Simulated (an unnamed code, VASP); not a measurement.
MgO2: VASP beside the unnamed code

```
Mg O
1.0
     1.54057    0.88945    3.63374
    -1.54057    0.88945    3.63374
     0.00000   -1.77890    3.63374
Mg O
1 2
Direct
  0.00000 0.00000 0.00000
  0.42879 0.42879 0.42879
  0.57121 0.57121 0.57121
```

Change from the starting cell: strain -0.040 along x and y, +0.040 along z, atoms carried along.

Alike in both runs: task single point; functional r2SCAN; k mesh 12 × 12 × 12; occupations gaussian, width 0.05 eV; no spin polarisation.

|  | VASP | unnamed code |
| --- | --- | --- |
| version | VASP 6.6.1 | unnamed code |
| potentials or method | VASP PAW PBE potentials, release 64 (Mg_sv, O) | scalar-relativistic, plane waves, PAW |
| plane-wave cutoff (eV) | 920 | 500 |
| valence electrons in the cell | 22 | 22 |

The unnamed code gave:

| Item | Value |
| --- | --- |
| gap on the k mesh at the Fermi level (eV) | 1.98 |
| least direct gap on the mesh (eV) | 1.98 |
| pressure (GPa) | -3.5 |
| traceless stress, the component that is largest in VASP (GPa) | -21.17 |
| rms of the force components (eV/Å) | 0.708 |

Estimate VASP's values.

gap on the k mesh at the Fermi level (eV): 1.97; least direct gap on the mesh (eV): 1.97; pressure (GPa): -2.9; traceless stress, the component that is largest in VASP (GPa): -20.52; rms of the force components (eV/Å): 0.659.

VASP's potentials were made for PBE, not for r2SCAN. Atom by atom the forces differ by 0.049 eV/Å (rms over components).

Cost of the runs:

|  | VASP | unnamed code |
| --- | --- | --- |
| wall time | not given | 16 s |
| run on | 1 core | 1 thread |
| processor | Intel Xeon Platinum 8488C (Sapphire Rapids) | Intel Xeon at 2.5 GHz (Skylake/Cascade Lake) |
| launch command | `mpirun -np 1 vasp_std > vasp.out` | `dft run input.yaml --threads 1 --pin off --max-ram 2560MiB --backend cpu --events-out ev --progress --plain --runs-dir out` |

Each time is that of a single run on a shared host, so it is rough. A run may also have computed things that aren't shown. The unnamed code was a development build. These times show the scale of the cost.
